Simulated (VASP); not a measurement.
# Be3Te (P-6m2) in VASP: further runs

Be3Te is run at these levels: PBE; tasks: single point, relaxation of cell and atoms.

Everything below comes from runs of VASP 6.6.1. Logs are shortened: lines on timing, memory, paths and dates and some standing lists are left out, and cuts for length are marked.

### Step 1. The cell of the first run

The structure is hexagonal, space group P-6m2 (No. 187). Conventional cell: a = 4.022 Å, b = 4.022 Å, c = 6.215 Å, α = 90.00°, β = 90.00°, γ = 120.00°. Within 2.7 Å of Be (site symmetry 3m) lie 2 Be at 2.06 to 2.08 Å. Within 2.8 Å of Be (site symmetry -6m2) lie 2 Be at 2.08 Å and 3 Te at 2.32 Å. Within 3.2 Å of Te (site symmetry -6m2) lie 9 Be at 2.32 to 3.12 Å.

The cell was generated, and may not be a known phase.

### Step 2. Single point, PBE

Input file INCAR:

```
PREC = Accurate
ENCUT = 600
EDIFF = 1E-6
ISMEAR = 0
SIGMA = 0.2
LREAL = False
LASPH = True
NELM = 120
ALGO = Normal
ISIF = 2
LWAVE = False
LCHARG = False
GGA = PE
NBANDS = 14
GGA_COMPAT = False
```

Input file KPOINTS:

```
regular mesh
0
Gamma
  7 7 4
```

Input file POSCAR:

```
Be3Te
1.0
    4.0223553631      0.0000000036      0.0000000000
   -2.0111776846      3.4834619257      0.0000000000
    0.0000000000      0.0000000000      6.2148657117
Be Te
3 1
Direct
    0.6666666667      0.3333333333      0.3346108984
    0.6666666667      0.3333333333      0.6653891016
    0.6666666667      0.3333333333      0.0000000000
    0.3333333333      0.6666666667      0.0000000000
```

Potentials or basis: VASP PAW PBE potentials, release 64 (Be, Te).

Started as:

```bash
cat potpaw_PBE.64/Be/POTCAR potpaw_PBE.64/Te/POTCAR > POTCAR
mpirun -np 1 vasp_std > vasp.out
```

OUTCAR:

```text
PREC = Accurate
   ENCUT = 600
   EDIFF = 1E-6
   ISMEAR = 0
   LREAL = False
   LASPH = True
   NELM = 120
   ISIF = 2
   GGA = PE

 ion  position               nearest neighbor table
   1  0.667  0.333  0.335-   2 2.06   3 2.08
   2  0.667  0.333  0.665-   1 2.06   3 2.08
   3  0.667  0.333  0.000-   1 2.08   2 2.08   4 2.32   4 2.32   4 2.32
   4  0.333  0.667  0.000-   3 2.32   3 2.32   3 2.32

  LATTYP: Found a hexagonal cell.
 ALAT       =     4.0223553631
 C/A-ratio  =     1.5450812150

  Lattice vectors:

 A1 = (   4.0223553631,   0.0000000036,   0.0000000000)
 A2 = (  -2.0111776846,   3.4834619257,   0.0000000000)
 A3 = (   0.0000000000,   0.0000000000,   6.2148657117)

Analysis of symmetry for initial positions (statically):
=====================================================================
 Subroutine PRICEL returns:
 Original cell was already a primitive cell.

 Routine SETGRP: Setting up the symmetry group for a
 hexagonal supercell.

 Subroutine GETGRP returns: Found 12 space group operations
 (whereof 12 operations were pure point group operations)
 out of a pool of 24 trial point group operations.

The static configuration has the point symmetry D_3h.

Analysis of symmetry for dynamics (positions and initial velocities):
=====================================================================
 Subroutine PRICEL returns:
 Original cell was already a primitive cell.

 Routine SETGRP: Setting up the symmetry group for a
 hexagonal supercell.

 Subroutine GETGRP returns: Found 12 space group operations
 (whereof 12 operations were pure point group operations)
 out of a pool of 24 trial point group operations.

The dynamic configuration has the point symmetry D_3h.

 Subroutine INISYM returns: Found 12 space group operations
 (whereof 12 operations are pure point group operations),
 and found     1 'primitive' translations

----------------------------------------------------------------------------------------

                                     Primitive cell

  volume of cell :      87.0810

  direct lattice vectors                    reciprocal lattice vectors
     4.022355363  0.000000004  0.000000000     0.248610555  0.143535371  0.000000000
    -2.011177685  3.483461926  0.000000000    -0.000000000  0.287070742  0.000000000
     0.000000000  0.000000000  6.214865712     0.000000000  0.000000000  0.160904523

  length of vectors
     4.022355363  4.022355363  6.214865712     0.287070742  0.287070742  0.160904523

  position of ions in fractional coordinates (direct lattice)
     0.666666667  0.333333333  0.334610898
     0.666666667  0.333333333  0.665389102
     0.666666667  0.333333333  0.000000000
     0.333333333  0.666666667  0.000000000

  ion indices of the primitive-cell ions
   primitive index   ion index
                 1           1
                 2           2
                 3           3
                 4           4

----------------------------------------------------------------------------------------

 KPOINTS: regular mesh

Automatic generation of k-mesh.
 Grid dimensions read from file:
 generate k-points for:    7    7    4

 Generating k-lattice:

  Cartesian coordinates                     Fractional coordinates (reciprocal lattice)
     0.035515794  0.020505053  0.000000000     0.142857143  0.000000000  0.000000000
    -0.000000000  0.041010106  0.000000000     0.000000000  0.142857143  0.000000000
     0.000000000  0.000000000  0.040226131     0.000000000  0.000000000  0.250000000

  Length of vectors
     0.041010106  0.041010106  0.040226131

  Shift w.r.t. Gamma in fractional coordinates (k-lattice)
     0.000000000  0.000000000  0.000000000

 Subroutine IBZKPT returns following result:
 ===========================================

 Found     24 irreducible k-points:

 Following reciprocal coordinates:
            Coordinates               Weight
  0.000000  0.000000  0.000000      1.000000
  0.142857 -0.000000  0.000000      6.000000
  0.285714  0.000000  0.000000      6.000000
  0.428571 -0.000000  0.000000      6.000000
  0.142857  0.142857  0.000000      6.000000
  0.285714  0.142857  0.000000     12.000000
[... 16 lines left out ...]
  0.428571  0.142857  0.500000      6.000000
  0.285714  0.285714  0.500000      6.000000
   k-points           NKPTS =     24   k-points in BZ     NKDIM =     24   number of bands    NBANDS=     14
   number of dos      NEDOS =    301   number of ions     NIONS =      4
   total plane-waves  NPLWV =  51200
   dimension x,y,z NGX =    32 NGY =   32 NGZ =   50
   dimension x,y,z NGXF=    64 NGYF=   64 NGZF=  100
   ions per type =               3   1
   NGX,Y,Z   is equivalent  to a cutoff of  13.23, 13.23, 13.37 a.u.
   NGXF,Y,Z  is equivalent  to a cutoff of  26.45, 26.45, 26.75 a.u.
 SYSTEM =  unknown system
   PREC   = accura    normal or accurate (medium, high low for compatibility)
   ISTART =      0    job   : 0-new  1-cont  2-samecut
   ICHARG =      2    charge: 1-file 2-atom 10-const
   ISPIN  =      1    spin polarized calculation?
   LNONCOLLINEAR =      F non collinear calculations
   LSORBIT =      F    spin-orbit coupling
   LASPH  =      T    aspherical Exc in radial PAW
   ENCUT  =  600.0 eV  44.10 Ry    6.64 a.u.   8.03  8.03 12.41*2*pi/ulx,y,z
   NELM   =    120;   NELMIN=  2; NELMDL= -5     # of ELM steps
   EDIFF  = 0.1E-05   stopping-criterion for ELM
   LREAL  =      F    real-space projection
   EDIFFG = 0.1E-04   stopping-criterion for IOM
   NSW    =      0    number of steps for IOM
   IBRION =     -1    ionic relax: 0-MD 1-quasi-New 2-CG
   NFREE  =      0    steps in history (QN), initial steepest desc. (CG)
   ISIF   =      2    stress and relaxation
   ISYM   =      2    0-nonsym 1-usesym 2-fastsym
   POTIM  = 0.5000    time-step for ionic-motion
   TEBEG  =    0.0;   TEEND  =   0.0 temperature during run
   PSTRESS=    0.0 pullay stress
   NELECT =      12.0000    total number of electrons
   NUPDOWN=      -1.0000    fix difference up-down
   EMIN   =  10.00;   EMAX   =-10.00  energy-range for DOS
   EFERMI =   0.00;   METHOD = LEGACY
   ISMEAR =     0;   SIGMA  =   0.20  broadening in eV -4-tet -1-fermi 0-gaus
   EFERMI_NEDOS =   21; number of points for ismear=-14 and -15
   IALGO  =     38    algorithm
   IMIX   =      4    mixing-type and parameters
     AMIX     =   0.40;   BMIX     =  1.00
     AMIX_MAG =   1.60;   BMIX_MAG =  1.00
  volume/ion in A,a.u.               =      21.77       146.91
  Fermi-wavevector in a.u.,A,eV,Ry     =   0.845592  1.597937  9.728515  0.715026
  Thomas-Fermi vector in A             =   1.960805
   LORBIT       =      0    0 simple, 1 ext, 2 COOP (PROOUT), +10 PAW based schemes
   GGA     = PE    functional components
   LHFCALC =     F    Hartree Fock is set to
   AEXX    =    0.0000 exact exchange contribution
   IVDW    =     0    specifies the selected vdW correction
   LEPSILON=     F    determine dielectric tensor
   LRPA    =     F    only Hartree local field effects (RPA)
 non-spin polarized calculation
 Gauss-broadening in eV      SIGMA  =   0.20
  energy-cutoff  :      600.00
  volume of cell :       87.08
 maximum number of plane-waves:      2920
   NGX = 17   NGY = 17   NGZ = 25

 number of electron      12.0000000 magnetization

 Free energy of the ion-electron system (eV)
  ---------------------------------------------------
  ext. energy  EPLUGINS =         0.00000000
  ---------------------------------------------------
  free energy    TOTEN  =       -10.48895269 eV

  energy without entropy =      -10.45406321  energy(sigma->0) =      -10.47150795

 E-fermi :   3.6229     XC(G=0):  -8.1239

 val. band max:        3.5614213139   @ k =   0.4286  -0.0000   0.2500
 cond. band min:       3.6229875176   @ k =   0.1429   0.1429   0.2500
 fundamental gap:      0.0615662037
 Fermi energy:         3.6228667685

 k-point     1 :       0.0000    0.0000    0.0000
  band No.  band energies     occupation
      1      -9.8525      2.00000
      2      -2.1539      2.00000
      3      -0.3664      2.00000
      4       0.6772      2.00000
      5       0.6772      2.00000
      6       3.5170      1.54578
      7       5.5612      0.00000
      8       5.5612      0.00000
      9       6.1311      0.00000
     10       8.1826      0.00000
     11       8.1826      0.00000
     12       8.2353      0.00000
     13       8.4867      0.00000
     14       8.4867      0.00000

 k-point     2 :       0.1429   -0.0000    0.0000
  band No.  band energies     occupation
      1      -9.7051      2.00000
      2      -1.9392      2.00000
      3      -0.8055      2.00000
      4       0.1096      2.00000
      5       0.3218      2.00000
      6       4.1558      0.00016
      7       5.1075      0.00000
      8       5.5746      0.00000
      9       6.1712      0.00000
     10       7.1190      0.00000
     11       8.1403      0.00000
     12       8.1870      0.00000
     13       8.5001      0.00000
     14       9.1961      0.00000

 k-point     3 :       0.2857    0.0000    0.0000
  band No.  band energies     occupation
      1      -9.3204      2.00000
      2      -2.4217      2.00000
      3      -1.3193      2.00000
      4      -0.2854      2.00000
      5       0.5123      2.00000
      6       3.3737      1.92187
      7       3.8519      0.10536
      8       5.1986      0.00000
      9       6.7376      0.00000
     10       7.5419      0.00000
     11       7.6748      0.00000
     12       8.1174      0.00000
     13       9.0571      0.00000
     14      10.0169      0.00000
[... 324 lines left out ...]
 k-point    23 :       0.4286    0.1429    0.5000
  band No.  band energies     occupation
      1      -8.8017      2.00000
      2      -3.5574      2.00000
      3      -1.3679      2.00000
      4      -0.5542      2.00000
      5       0.6653      2.00000
      6       2.7527      2.00000
      7       4.1067      0.00062
      8       4.5305      0.00000
      9       6.0362      0.00000
     10       7.1142      0.00000
     11       7.5680      0.00000
     12       9.0309      0.00000
     13      10.3016      0.00000
     14      10.7854      0.00000

 k-point    24 :       0.2857    0.2857    0.5000
  band No.  band energies     occupation
      1      -8.7533      2.00000
      2      -3.3201      2.00000
      3      -2.0682      2.00000
      4      -0.4065      2.00000
      5       0.7360      2.00000
      6       2.7781      2.00000
      7       3.4396      1.80506
      8       5.8098      0.00000
      9       6.2092      0.00000
     10       7.1128      0.00000
     11       7.9838      0.00000
     12       8.2592      0.00000
     13       9.5676      0.00000
     14      10.6682      0.00000

------------------------ aborting loop because EDIFF is reached ----------------------------------------

  FORCE on cell =-STRESS in cart. coord.  units (eV):
  Direction    XX          YY          ZZ          XY          YZ          ZX
  --------------------------------------------------------------------------------------
  -------------------------------------------------------------------------------------
  Total        0.4362314      0.4362314      0.1060172      0.0000000      0.0000000      0.0000000
  in kB        8.0260937      8.0260937      1.9505798      0.0000000      0.0000000      0.0000000
  external PRESSURE =       6.0009224 kB  Pullay stress =       0.0000000 kB

 VOLUME and BASIS-vectors are now :
 -----------------------------------------------------------------------------
  energy-cutoff  :      600.00
  volume of cell :       87.08
      direct lattice vectors                 reciprocal lattice vectors
     4.022355363  0.000000004  0.000000000     0.248610555  0.143535371  0.000000000
    -2.011177685  3.483461926  0.000000000    -0.000000000  0.287070742  0.000000000
     0.000000000  0.000000000  6.214865712     0.000000000  0.000000000  0.160904523

 POSITION                                       TOTAL-FORCE (eV/Angst)
 -----------------------------------------------------------------------------------
      2.01118      1.16115      2.07956         0.000000      0.000000     -0.000875
      2.01118      1.16115      4.13530         0.000000      0.000000      0.000875
      2.01118      1.16115      0.00000        -0.000000     -0.000000     -0.000000
     -0.00000      2.32231      0.00000         0.000000     -0.000000     -0.000000
 -----------------------------------------------------------------------------------
    total drift:                                0.000000     -0.000000     -0.000000

  FREE ENERGIE OF THE ION-ELECTRON SYSTEM (eV)
  ---------------------------------------------------
  free  energy   TOTEN  =       -10.4889526868 eV

  energy  without entropy=      -10.4540632110  energy(sigma->0) =      -10.47150795
```

Wall time 36 s (1 thread of Intel Xeon (Emerald Rapids), shared host); peak memory 0.23 GiB.

Results:

* Free energy: -10.4890 eV
* Pressure: 0.6 GPa
* Band gap on the k mesh: zero (bands 6 and 7 overlap by 0.93 eV)

Stress tensor (GPa, compression positive):
```
0.80 0.00 0.00
0.00 0.80 0.00
0.00 0.00 0.20
```

Caveat: spin-orbit coupling is left out, which moves the levels of the heavy elements.

### Step 3. Relaxation of cell and atoms, PBE

This run uses another cell than the first one, of 13.48 Å³/atom.

Input file INCAR:

```
SYSTEM = Be3Te
  PREC = Accurate
  ENCUT = 600
  EDIFF = 1E-7
  ISMEAR = 0
  SIGMA = 0.2
  LREAL = .FALSE.
  LASPH = .TRUE.
  NELM = 120
  ALGO = Normal
  ISIF = 3
  LWAVE = .FALSE.
  LCHARG = .FALSE.
  GGA = PE
  IBRION = 2
  NSW = 36
  EDIFFG = -0.08
  GGA_COMPAT = .FALSE.
  NELMIN = 4
```

Input file KPOINTS:

```
regular mesh
0
G
  7 7 4
  0 0 0
```

Input file POSCAR:

```
Be3Te
1.0
    3.2480776700      0.0000000000      0.0000000000
   -1.6240388400      2.8129177800      0.0000000000
    0.0000000000      0.0000000000      5.9025964200
Be Te
3 1
Direct
    0.6666666700      0.3333333300      0.2490776400
    0.6666666700      0.3333333300      0.7509223600
    0.6666666700      0.3333333300      0.0000000000
    0.3333333300      0.6666666700      0.0000000000
```

Potentials or basis: VASP PAW PBE potentials, release 64 (Be, Te).

Started as:

```bash
cat potpaw_PBE.64/Be/POTCAR potpaw_PBE.64/Te/POTCAR > POTCAR
mpirun -np 1 vasp_std > vasp.out
```

Run time: 2.6 min. Hardware: 1 thread of Intel Xeon 8481C, shared host; peak memory 0.2 GiB.

Results (log left out):

```yaml
Free_energy: -10.4890 eV
Relaxed_volume: 22.50 Å³/atom
Relaxed_cell: a = 4.083 Å, b = 4.083 Å, c = 6.233 Å, α = 90.00°, β = 90.00°, γ = 120.00°
Space_group_after_relaxing_to_0.1_Å: P-6m2 (No. 187)
Energy_gained_by_relaxing: 2488.0 meV/atom
Ionic_steps: 10
Pressure_after_relaxing: -0.4 GPa
Largest_force_after_relaxing: 0.005 eV/Å
Band_gap_on_the_k_mesh: zero (bands 6 and 7 overlap by 0.78 eV)
```

Forces in eV/Å, atoms in the order of the input:
```
Be   0.000  0.000  0.005
Be   0.000  0.000 -0.005
Be   0.000  0.000  0.000
Te   0.000  0.000  0.000
```

Stress tensor (GPa, compression positive):
```
-0.56  0.00  0.00
 0.00 -0.56  0.00
 0.00  0.00 -0.07
```

Step by step:
```
step  energy change (eV)  largest force (eV/Å)  pressure (GPa)  volume (Å³)
   1              0.0000               11.7302           75.86        53.93
   2             -8.6479                0.0492           -5.49       120.66
   3             -9.1428                0.9070           -0.13        92.32
   4             -9.1654                0.6967           -1.68        96.75
   5             -9.1649                0.7512           -1.28        95.48
   6             -9.7081                0.5884           -1.97        94.26
   7             -9.9360                0.0694           -1.35        92.75
   8             -9.9385                0.0341           -1.16        92.53
   9             -9.9384                0.0052           -1.23        92.61
  10             -9.9519                0.0045           -0.40        90.01
```

Final structure:
```yaml
crystal:
  lattice:
    - [4.08339, 0.00000, 0.00000]
    - [-2.04170, 3.53632, 0.00000]
    - [0.00000, 0.00000, 6.23322]
  atoms:
    - { symbol: Be, position: [0.66667, 0.33333, 0.33428] }
    - { symbol: Be, position: [0.66667, 0.33333, 0.66572] }
    - { symbol: Be, position: [0.66667, 0.33333, 0.00000] }
    - { symbol: Te, position: [0.33333, 0.66667, 0.00000] }
```

Levels at points of the mesh, in eV from the Fermi level:
```tsv
k point	band 3	band 4	band 5	band 6	band 7	band 8	band 9	band 10
(0.00, 0.00, 0.00)	-3.90	-2.89	-2.89	-0.26	1.92	1.92	2.34	4.64
(0.00, 0.00, 0.50)	-2.86	-2.86	-2.21	-1.11	2.24	2.24	2.34	2.76
```

Caveat: the volume moved by over 15 % at a fixed basis, so the end points are rough; semilocal functionals underestimate gaps, and a narrow one can read as zero; spin-orbit coupling is left out, which moves the levels of the heavy elements.

The gap in the log of VASP goes by the Fermi energy; the results here count the filled bands.